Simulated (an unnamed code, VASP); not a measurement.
## NaF: VASP beside the unnamed code

INCAR

```
PREC = Accurate
ENCUT = 520
EDIFF = 1E-6
ISMEAR = -1
SIGMA = 0.02
LREAL = F
LASPH = T
NELM = 80
ALGO = Normal
ISIF = 2
LWAVE = F
LCHARG = F
GGA = PE
NBANDS = 22
```

The input KPOINTS:

```
Automatic mesh
0
Gamma
  12 12 6
```

POSCAR

```
NaF
1.0
    3.1775543043      0.0047663315      0.0000000000
   -1.5846493880      2.7494595837      0.0000000000
    0.0000000000      0.0000000000      5.5676310051
Na F
2 2
Direct
    0.0000000000      0.0000000000      0.0000000000
    0.0000000000      0.0000000000      0.5000000000
    0.3333333333      0.6666666667      0.2500000000
    0.6666666667      0.3333333333      0.7500000000
```

Input for the unnamed code:

```yaml
crystal:
  lattice:
    - [3.1775543043, 0.0047663315, 0.0]
    - [-1.584649388, 2.7494595837, 0.0]
    - [0.0, 0.0, 5.5676310051]
  atoms:
    - { symbol: Na, position: [0.0, 0.0, 0.0] }
    - { symbol: Na, position: [0.0, 0.0, 0.5] }
    - { symbol: F, position: [0.3333333333, 0.6666666667, 0.25] }
    - { symbol: F, position: [0.6666666667, 0.3333333333, 0.75] }
kpoints:
  mp_grid: { grid: [12, 12, 6] }
  band_path:
    path:
      - [0.0, 0.0, 0.0]
      - [0.5, 0.0, 0.0]
      - [0.3333333333, 0.3333333333, 0.0]
      - [0.0, 0.0, 0.5]
      - [0.5, 0.0, 0.5]
      - [0.3333333333, 0.3333333333, 0.5]
    npoints: 1
hamiltonian:
  xc: pbe
scf:
  occupations: { method: fermi_dirac, width: 0.02 }
  n_extra_bands: 5
output:
  forces: true
  stress: true
  eigenvalues: true
```

Change from the starting cell: shear_xy strain +0.3%.

Alike in both runs: task single point; functional PBE; k mesh 12 × 12 × 6; occupations fermi-dirac, width 0.02 eV; no spin polarisation.

|  | VASP | unnamed code |
| --- | --- | --- |
| version | VASP 6.6.1 | unnamed code |
| potentials or method | VASP PAW PBE potentials, release 64 (Na_pv, F) | plane waves, PAW |
| plane-wave cutoff (eV) | 520 | 420 |
| valence electrons in the cell | 28 | 32 |

```tsv
	VASP	unnamed code	unnamed code less VASP
gap on the k mesh at the Fermi level (eV)	6.34	6.35	+0.016
pressure (GPa)	3.5	3.6	+0.09
traceless stress, the component that is largest in VASP (GPa)	0.20	0.18	-0.016
```

VASP's potentials hold 28 valence electrons a cell and the unnamed code's 32, so a difference there can come from the potentials and not from the codes.
